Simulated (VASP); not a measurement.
# Os3Pd (Pm-3m) in VASP: notebook

Runs on Os3Pd. Level: PBE. Tasks: relaxation of cell and atoms, single point.

Everything below comes from runs of VASP 6.6.1. Logs are shortened: lines on timing, memory, paths and dates and some standing lists are left out, and cuts for length are marked.

## 1. The cell of the first run

It takes space group Pm-3m (No. 221, cubic). Conventional cell: a = 3.755 Å, b = 3.755 Å, c = 3.755 Å, α = 90.00°, β = 90.00°, γ = 90.00°. Within 3.5 Å of Pd (site symmetry m-3m) lie 12 Os at 2.66 Å. Within 3.5 Å of Os (site symmetry 4/mmm) lie 4 Pd at 2.66 Å and 8 Os at 2.66 Å.

## 2. Relaxation of cell and atoms, PBE

Contents of INCAR:

```
SYSTEM = Os3Pd
ALGO = Normal ; EDIFF = 1E-7
EDIFFG = -0.04 ; ENCUT = 600
GGA = PE ; GGA_COMPAT = .FALSE.
IBRION = 2 ; ISIF = 3
ISMEAR = 0 ; LASPH = .TRUE.
LCHARG = .FALSE. ; LREAL = .FALSE.
LWAVE = .FALSE. ; NELM = 120
NELMIN = 4 ; NSW = 90
PREC = Accurate ; SIGMA = 0.1
```

Contents of KPOINTS:

```
k-points
0
G
  4 4 4
  0 0 0
```

Contents of POSCAR:

```
Os3Pd
1.0
    3.7553062342      0.0000000000      0.0000000000
    0.0000000000      3.7553062342      0.0000000000
    0.0000000000      0.0000000000      3.7553062342
Pd Os
1 3
Direct
    0.0000000000      0.0000000000      0.0000000000
    0.0000000000      0.5000000000      0.5000000000
    0.5000000000      0.0000000000      0.5000000000
    0.5000000000      0.5000000000      0.0000000000
```

Potentials or basis: VASP PAW PBE potentials, release 64 (Pd, Os).

Command:

```sh
> cat potpaw_PBE.64/Pd/POTCAR potpaw_PBE.64/Os/POTCAR > POTCAR
> mpirun -np 1 vasp_std > vasp.out
```

OUTCAR:

```text
SYSTEM = Os3Pd
   EDIFF = 1E-7
   EDIFFG = -0.04
   ENCUT = 600
   GGA = PE
   IBRION = 2
   ISIF = 3
   ISMEAR = 0
   LASPH = .TRUE.
   LREAL = .FALSE.
   NELM = 120
   NELMIN = 4
   NSW = 90
   PREC = Accurate

 ion  position               nearest neighbor table
   1  0.000  0.000  0.000-   2 2.66   3 2.66   4 2.66   2 2.66   3 2.66   2 2.66   4 2.66   2 2.66
                             3 2.66   4 2.66   3 2.66   4 2.66
   2  0.000  0.500  0.500-   1 2.66   3 2.66   4 2.66   1 2.66   4 2.66   1 2.66   3 2.66   1 2.66
                             3 2.66   4 2.66   4 2.66   3 2.66
   3  0.500  0.000  0.500-   1 2.66   2 2.66   4 2.66   1 2.66   4 2.66   2 2.66   4 2.66   4 2.66
                             1 2.66   2 2.66   1 2.66   2 2.66
   4  0.500  0.500  0.000-   1 2.66   2 2.66   3 2.66   2 2.66   3 2.66   1 2.66   3 2.66   3 2.66
                             1 2.66   2 2.66   2 2.66   1 2.66

  LATTYP: Found a simple cubic cell.
 ALAT       =     3.7553062342

  Lattice vectors:

 A1 = (   3.7553062342,   0.0000000000,   0.0000000000)
 A2 = (   0.0000000000,   3.7553062342,   0.0000000000)
 A3 = (   0.0000000000,   0.0000000000,   3.7553062342)

Analysis of symmetry for initial positions (statically):
=====================================================================
 Subroutine PRICEL returns:
 Original cell was already a primitive cell.

 Routine SETGRP: Setting up the symmetry group for a
 simple cubic supercell.

 Subroutine GETGRP returns: Found 48 space group operations
 (whereof 48 operations were pure point group operations)
 out of a pool of 48 trial point group operations.

The static configuration has the point symmetry O_h .

Analysis of symmetry for dynamics (positions and initial velocities):
=====================================================================
 Subroutine PRICEL returns:
 Original cell was already a primitive cell.

 Routine SETGRP: Setting up the symmetry group for a
 simple cubic supercell.

 Subroutine GETGRP returns: Found 48 space group operations
 (whereof 48 operations were pure point group operations)
 out of a pool of 48 trial point group operations.

The dynamic configuration has the point symmetry O_h .

 Subroutine INISYM returns: Found 48 space group operations
 (whereof 48 operations are pure point group operations),
 and found     1 'primitive' translations

----------------------------------------------------------------------------------------

                                     Primitive cell

  volume of cell :      52.9585

  direct lattice vectors                    reciprocal lattice vectors
     3.755306234  0.000000000  0.000000000     0.266289868  0.000000000  0.000000000
     0.000000000  3.755306234  0.000000000     0.000000000  0.266289868  0.000000000
     0.000000000  0.000000000  3.755306234     0.000000000  0.000000000  0.266289868

  length of vectors
     3.755306234  3.755306234  3.755306234     0.266289868  0.266289868  0.266289868

  position of ions in fractional coordinates (direct lattice)
     0.000000000  0.000000000  0.000000000
     0.000000000  0.500000000  0.500000000
     0.500000000  0.000000000  0.500000000
     0.500000000  0.500000000  0.000000000

  ion indices of the primitive-cell ions
   primitive index   ion index
                 1           1
                 2           2
                 3           3
                 4           4

----------------------------------------------------------------------------------------

 KPOINTS: k-points

Automatic generation of k-mesh.
 Grid dimensions read from file:
 generate k-points for:    4    4    4

 Generating k-lattice:

  Cartesian coordinates                     Fractional coordinates (reciprocal lattice)
     0.066572467  0.000000000  0.000000000     0.250000000  0.000000000  0.000000000
     0.000000000  0.066572467  0.000000000     0.000000000  0.250000000  0.000000000
     0.000000000  0.000000000  0.066572467     0.000000000  0.000000000  0.250000000

  Length of vectors
     0.066572467  0.066572467  0.066572467

  Shift w.r.t. Gamma in fractional coordinates (k-lattice)
     0.000000000  0.000000000  0.000000000

 Subroutine IBZKPT returns following result:
 ===========================================

 Found     10 irreducible k-points:

 Following reciprocal coordinates:
            Coordinates               Weight
  0.000000  0.000000  0.000000      1.000000
  0.250000  0.000000  0.000000      6.000000
  0.500000  0.000000  0.000000      3.000000
  0.250000  0.250000  0.000000     12.000000
  0.500000  0.250000  0.000000     12.000000
  0.500000  0.500000  0.000000      3.000000
  0.250000  0.250000  0.250000      8.000000
  0.500000  0.250000  0.250000     12.000000
  0.500000  0.500000  0.250000      6.000000
  0.500000  0.500000  0.500000      1.000000
   k-points           NKPTS =     10   k-points in BZ     NKDIM =     10   number of bands    NBANDS=     21
   number of dos      NEDOS =    301   number of ions     NIONS =      4
   total plane-waves  NPLWV =  27000
   dimension x,y,z NGX =    30 NGY =   30 NGZ =   30
   dimension x,y,z NGXF=    60 NGYF=   60 NGZF=   60
   ions per type =               1   3
   NGX,Y,Z   is equivalent  to a cutoff of  13.28, 13.28, 13.28 a.u.
   NGXF,Y,Z  is equivalent  to a cutoff of  26.56, 26.56, 26.56 a.u.
 SYSTEM =  Os3Pd
   PREC   = accura    normal or accurate (medium, high low for compatibility)
   ISTART =      0    job   : 0-new  1-cont  2-samecut
   ICHARG =      2    charge: 1-file 2-atom 10-const
   ISPIN  =      1    spin polarized calculation?
   LNONCOLLINEAR =      F non collinear calculations
   LSORBIT =      F    spin-orbit coupling
   LASPH  =      T    aspherical Exc in radial PAW
   ENCUT  =  600.0 eV  44.10 Ry    6.64 a.u.   7.50  7.50  7.50*2*pi/ulx,y,z
   NELM   =    120;   NELMIN=  4; NELMDL= -5     # of ELM steps
   EDIFF  = 0.1E-06   stopping-criterion for ELM
   LREAL  =      F    real-space projection
   EDIFFG = -.4E-01   stopping-criterion for IOM
   NSW    =     90    number of steps for IOM
   IBRION =      2    ionic relax: 0-MD 1-quasi-New 2-CG
   NFREE  =      1    steps in history (QN), initial steepest desc. (CG)
   ISIF   =      3    stress and relaxation
   ISYM   =      2    0-nonsym 1-usesym 2-fastsym
   POTIM  = 0.5000    time-step for ionic-motion
   TEBEG  =    0.0;   TEEND  =   0.0 temperature during run
   PSTRESS=    0.0 pullay stress
   NELECT =      34.0000    total number of electrons
   NUPDOWN=      -1.0000    fix difference up-down
   EMIN   =  10.00;   EMAX   =-10.00  energy-range for DOS
   EFERMI =   0.00;   METHOD = LEGACY
   ISMEAR =     0;   SIGMA  =   0.10  broadening in eV -4-tet -1-fermi 0-gaus
   EFERMI_NEDOS =   21; number of points for ismear=-14 and -15
   IALGO  =     38    algorithm
   IMIX   =      4    mixing-type and parameters
     AMIX     =   0.40;   BMIX     =  1.00
     AMIX_MAG =   1.60;   BMIX_MAG =  1.00
  volume/ion in A,a.u.               =      13.24        89.35
  Fermi-wavevector in a.u.,A,eV,Ry     =   1.412285  2.668832 27.137498  1.994550
  Thomas-Fermi vector in A             =   2.534050
   LORBIT       =      0    0 simple, 1 ext, 2 COOP (PROOUT), +10 PAW based schemes
   GGA     = PE    functional components
   LHFCALC =     F    Hartree Fock is set to
   AEXX    =    0.0000 exact exchange contribution
   IVDW    =     0    specifies the selected vdW correction
   LEPSILON=     F    determine dielectric tensor
   LRPA    =     F    only Hartree local field effects (RPA)
 conjugate gradient relaxation of ions
 non-spin polarized calculation
 Gauss-broadening in eV      SIGMA  =   0.10
  energy-cutoff  :      600.00
  volume of cell :       52.96
 maximum number of plane-waves:      1800
   NGX = 15   NGY = 15   NGZ = 15

--------------------------------------- Ionic step        1  -------------------------------------------

 number of electron      34.0000001 magnetization

 Free energy of the ion-electron system (eV)
  ---------------------------------------------------
  ext. energy  EPLUGINS =         0.00000000
  ---------------------------------------------------
  free energy    TOTEN  =       -37.11516282 eV

  energy without entropy =      -37.09208856  energy(sigma->0) =      -37.10362569

 E-fermi :  11.2812     XC(G=0): -14.2762

 val. band max:       11.2191582599   @ k =   0.2500   0.0000   0.0000
 cond. band min:      11.3062619020   @ k =   0.5000   0.2500   0.0000
 fundamental gap:      0.0871036420
 Fermi energy:        11.2812113629

 k-point     1 :       0.0000    0.0000    0.0000
  band No.  band energies     occupation
      1       0.0402      2.00000
      2       2.7735      2.00000
      3       2.7735      2.00000
      4       2.8915      2.00000
      5       3.3925      2.00000
      6       3.3925      2.00000
[... 13 lines left out ...]
     20      13.2567      0.00000
     21      13.6023      0.00000

 k-point     2 :       0.2500    0.0000    0.0000
  band No.  band energies     occupation
      1       0.9929      2.00000
      2       3.2194      2.00000
      3       3.4546      2.00000
      4       3.5985      2.00000
      5       3.8034      2.00000
      6       4.0683      2.00000
[... 332 lines left out ...]
 VOLUME and BASIS-vectors are now :
 -----------------------------------------------------------------------------
  energy-cutoff  :      600.00
  volume of cell :       57.74
      direct lattice vectors                 reciprocal lattice vectors
     3.865000616  0.000000000  0.000000000     0.258732171 -0.000000000  0.000000000
     0.000000000  3.865000616  0.000000000    -0.000000000  0.258732171  0.000000000
    -0.000000000 -0.000000000  3.865000616    -0.000000000 -0.000000000  0.258732171

 POSITION                                       TOTAL-FORCE (eV/Angst)
 -----------------------------------------------------------------------------------
      0.00000      0.00000      0.00000        -0.000000     -0.000000      0.000000
     -0.00000      1.93250      1.93250         0.000000      0.000000      0.000000
      1.93250     -0.00000      1.93250        -0.000000      0.000000      0.000000
      1.93250      1.93250      0.00000        -0.000000      0.000000      0.000000
 -----------------------------------------------------------------------------------
    total drift:                                0.000000      0.000000     -0.000000

  FREE ENERGIE OF THE ION-ELECTRON SYSTEM (eV)
  ---------------------------------------------------
  free  energy   TOTEN  =       -37.5934048169 eV

  energy  without entropy=      -37.5691111426  energy(sigma->0) =      -37.58125798

--------------------------------------- Ionic step        5  -------------------------------------------

 number of electron      34.0000002 magnetization

 Free energy of the ion-electron system (eV)
  ---------------------------------------------------
  ext. energy  EPLUGINS =         0.00000000
  ---------------------------------------------------
  free energy    TOTEN  =       -37.59358358 eV

  energy without entropy =      -37.56931907  energy(sigma->0) =      -37.58145132

 E-fermi :   9.8305     XC(G=0): -13.7732

 val. band max:        9.7815795108   @ k =   0.2500   0.0000   0.0000
 cond. band min:       9.8531915340   @ k =   0.5000   0.2500   0.0000
 fundamental gap:      0.0716120232
 Fermi energy:         9.8304909077

 k-point     1 :       0.0000    0.0000    0.0000
  band No.  band energies     occupation
      1      -0.5744      2.00000
      2       2.2997      2.00000
      3       2.2997      2.00000
      4       2.4141      2.00000
      5       2.8660      2.00000
      6       2.8660      2.00000
[... 13 lines left out ...]
     20      11.7419      0.00000
     21      11.8424      0.00000

 k-point     2 :       0.2500    0.0000    0.0000
  band No.  band energies     occupation
      1       0.2974      2.00000
      2       2.6594      2.00000
      3       2.9090      2.00000
      4       3.0455      2.00000
      5       3.2355      2.00000
      6       3.4515      2.00000
[... 218 lines left out ...]
 VOLUME and BASIS-vectors are now :
 -----------------------------------------------------------------------------
  energy-cutoff  :      600.00
  volume of cell :       57.64
      direct lattice vectors                 reciprocal lattice vectors
     3.862806725  0.000000000  0.000000000     0.258879119 -0.000000000  0.000000000
     0.000000000  3.862806725  0.000000000    -0.000000000  0.258879119  0.000000000
    -0.000000000 -0.000000000  3.862806725    -0.000000000 -0.000000000  0.258879119

 POSITION                                       TOTAL-FORCE (eV/Angst)
 -----------------------------------------------------------------------------------
      0.00000      0.00000      0.00000        -0.000000     -0.000000     -0.000000
     -0.00000      1.93140      1.93140         0.000000      0.000000      0.000000
      1.93140     -0.00000      1.93140        -0.000000      0.000000     -0.000000
      1.93140      1.93140      0.00000        -0.000000      0.000000     -0.000000
 -----------------------------------------------------------------------------------
    total drift:                                0.000000      0.000000     -0.000000

  FREE ENERGIE OF THE ION-ELECTRON SYSTEM (eV)
  ---------------------------------------------------
  free  energy   TOTEN  =       -37.5935835771 eV

  energy  without entropy=      -37.5693190662  energy(sigma->0) =      -37.58145132

 reached required accuracy - stopping structural energy minimisation
```

Run time: 69 s. Hardware: 1 thread of Intel Xeon (Emerald Rapids), shared host; peak memory 0.18 GiB.

Results:

```yaml
Free_energy: -37.5936 eV
Relaxed_volume: 14.41 Å³/atom
Relaxed_cell: a = 3.863 Å, b = 3.863 Å, c = 3.863 Å, α = 90.00°, β = 90.00°, γ = 90.00°
Space_group_after_relaxing_to_0.1_Å: Pm-3m (No. 221)
Pressure_after_relaxing: 0.0 GPa
Band_gap_on_the_k_mesh: zero (bands 17 and 18 overlap by 2.63 eV)
```

Final structure:
```yaml
crystal:
  lattice:
    - [3.86281, 0.00000, 0.00000]
    - [0.00000, 3.86281, 0.00000]
    - [0.00000, 0.00000, 3.86281]
  atoms:
    - { symbol: Pd, position: [0.00000, 0.00000, 0.00000] }
    - { symbol: Os, position: [0.00000, 0.50000, 0.50000] }
    - { symbol: Os, position: [0.50000, 0.00000, 0.50000] }
    - { symbol: Os, position: [0.50000, 0.50000, 0.00000] }
```

Levels at points of the mesh, in eV from the Fermi level:
```
           k point  band 12  band 13  band 14  band 15  band 16  band 17  band 18  band 19  band 20  band 21
(0.00, 0.00, 0.00)    -1.66     0.65     0.65     0.65     1.01     1.01     1.91     1.91     1.91     2.01
(0.50, 0.00, 0.00)    -2.34    -2.10    -2.10    -1.59    -1.01    -0.99    -0.99    -0.95     0.53     0.82
(0.50, 0.50, 0.00)    -3.99    -3.83    -1.71    -1.71    -1.63    -1.63    -1.62    -0.44    -0.34     1.59
(0.50, 0.50, 0.50)    -3.27    -0.58    -0.58    -0.58    -0.44     0.35     0.35     0.35     0.74     0.74
```

Caveat: the k points lie up to 0.41 Å⁻¹ apart in the final cell, too coarse for converged energies and pressures of a metal; spin-orbit coupling is left out, which moves the levels of the heavy elements.

## 3. Single point, PBE

Contents of INCAR:

```
SYSTEM = Os3Pd
PREC = Accurate
ENCUT = 600
EDIFF = 1E-6
ISMEAR = 0
SIGMA = 0.1
LREAL = .FALSE.
LASPH = .TRUE.
NELM = 120
ALGO = Normal
ISIF = 2
LWAVE = .FALSE.
LCHARG = .FALSE.
GGA = PE
NBANDS = 25
GGA_COMPAT = .FALSE.
```

Contents of KPOINTS:

```
regular mesh
0
G
  6 6 6
  0 0 0
```

POSCAR is that of step 2.

Potentials or basis: VASP PAW PBE potentials, release 64 (Pd, Os).

Command:

```sh
> cat potpaw_PBE.64/Pd/POTCAR potpaw_PBE.64/Os/POTCAR > POTCAR
> mpirun -np 1 vasp_std > vasp.out
```

Run time: 18 s. Hardware: 1 thread of Intel Xeon 8481C, shared host; peak memory 0.18 GiB.

Results (log left out):

```yaml
Free_energy: -37.0690 eV
Pressure: 36.3 GPa
Band_gap_on_the_k_mesh: zero (bands 17 and 18 overlap by 3.05 eV)
```

Levels at points of the mesh, in eV from the Fermi level:
| k point | band 13 | band 14 | band 15 | band 16 | band 17 | band 18 | band 19 | band 20 | band 21 | band 22 |
| --- | --- | --- | --- | --- | --- | --- | --- | --- | --- | --- |
| (0.00, 0.00, 0.00) | 0.99 | 0.99 | 0.99 | 1.36 | 1.36 | 2.17 | 2.17 | 2.17 | 2.52 | 3.32 |
| (0.50, 0.00, 0.00) | -2.17 | -2.17 | -1.65 | -0.96 | -0.96 | -0.93 | -0.91 | 0.86 | 1.12 | 3.33 |
| (0.50, 0.50, 0.00) | -4.11 | -1.74 | -1.74 | -1.71 | -1.71 | -1.69 | -0.33 | -0.24 | 2.08 | 3.24 |
| (0.50, 0.50, 0.50) | -0.57 | -0.57 | -0.57 | -0.32 | 0.63 | 0.63 | 0.63 | 1.07 | 1.07 | 2.56 |

Caveat: the cell stands under pressure; spin-orbit coupling is left out, which moves the levels of the heavy elements.

(Part 1 of 2 ends here.)

The gap in the log of VASP goes by the Fermi energy; the results here count the filled bands.